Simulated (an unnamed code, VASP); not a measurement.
**CdS in VASP and in the unnamed code**

The input INCAR:

```
SYSTEM = CdS
  ALGO = Normal
  EDIFF = 1E-6
  ENCUT = 520
  GGA = RP
  ISIF = 2
  ISMEAR = -1
  IVDW = 12
  LASPH = .True.
  LCHARG = .False.
  LREAL = .False.
  LWAVE = .False.
  NBANDS = 26
  NELM = 80
  PREC = Accurate
  SIGMA = 0.05
```

KPOINTS

```
k-points
0
Gamma
  7 7 4
  0 0 0
```

The input POSCAR:

```
CdS
1.0
    4.1500000000      0.0000000000      0.0000000000
   -2.0750000000      3.5940054257      0.0000000000
    0.0000000000      0.0000000000      6.7370000000
Cd S
2 2
Direct
    0.6666666667      0.3333333333      0.5000000000
    0.3333333333      0.6666666667      0.0000000000
    0.6666666667      0.3333333333      0.8750000000
    0.3333333333      0.6666666667      0.3750000000
```

input.yaml

```yaml
crystal:
  lattice:
    - [4.15, 0.0, 0.0]
    - [-2.075, 3.5940054257, 0.0]
    - [0.0, 0.0, 6.737]
  atoms:
    - { symbol: Cd, position: [0.6666666667, 0.3333333333, 0.5] }
    - { symbol: Cd, position: [0.3333333333, 0.6666666667, 0.0] }
    - { symbol: S, position: [0.6666666667, 0.3333333333, 0.875] }
    - { symbol: S, position: [0.3333333333, 0.6666666667, 0.375] }
hamiltonian:
  xc: rpbe
  pseudopotentials: { kind: paw }
  dispersion: d3bj
kpoints:
  mp_grid: { grid: [7, 7, 4] }
scf:
  occupations: { method: fermi_dirac, width: 0.05 }
output:
  forces: true
  stress: true
  eigenvalues: true
  write_density: true
  write_potential: true
  elf: true
  volumetric_format: npy
```

Alike in both runs: task single point; functional RPBE; dispersion D3(BJ); k mesh 7 × 7 × 4; occupations fermi-dirac, width 0.05 eV; no spin polarisation.

|  | VASP | unnamed code |
| --- | --- | --- |
| version | VASP 6.6.1 | unnamed code |
| potentials or method | VASP PAW PBE potentials, release 64 (Cd, S) | unnamed-code PAW |
| plane-wave cutoff (eV) | 520 | 420 |
| valence electrons in the cell | 36 | 52 |

|  | VASP | unnamed code | unnamed code less VASP |
| --- | --- | --- | --- |
| gap on the k mesh at the Fermi level (eV) | 1.38 | 1.38 | -0.002 |
| least direct gap on the mesh (eV) | 1.38 | 1.38 | -0.002 |
| pressure (GPa) | -4.0 | -4.4 | -0.34 |
| traceless stress, the component that is largest in VASP (GPa) | 0.27 | 0.26 | -0.013 |
| rms of the force components (eV/Å) | 0.052 | 0.051 | -0.0008 |

VASP's potentials were made for PBE, not for RPBE. Atom by atom the forces differ by 0.001 eV/Å (rms over components). VASP's potentials hold 36 valence electrons a cell and the unnamed code's 52, so a difference there can come from the potentials and not from the codes.

Noted on the unnamed code's run: odd divisions of the mesh miss points on the zone boundary, where band edges often lie, so the gap on the mesh can be too wide.

Time and hardware:

- unnamed code: 5.3 s of wall time on 2 threads of an Arm Neoverse V1, started by `dft run input.yaml --threads 2 --pin off --max-ram 5120MiB --backend cpu --events-out ev --progress --plain --runs-dir out`.

Each run was timed once on a host shared with other jobs, which can slow it. A run may also have computed things that aren't shown. The unnamed code was a development build. These times show the scale of the cost.
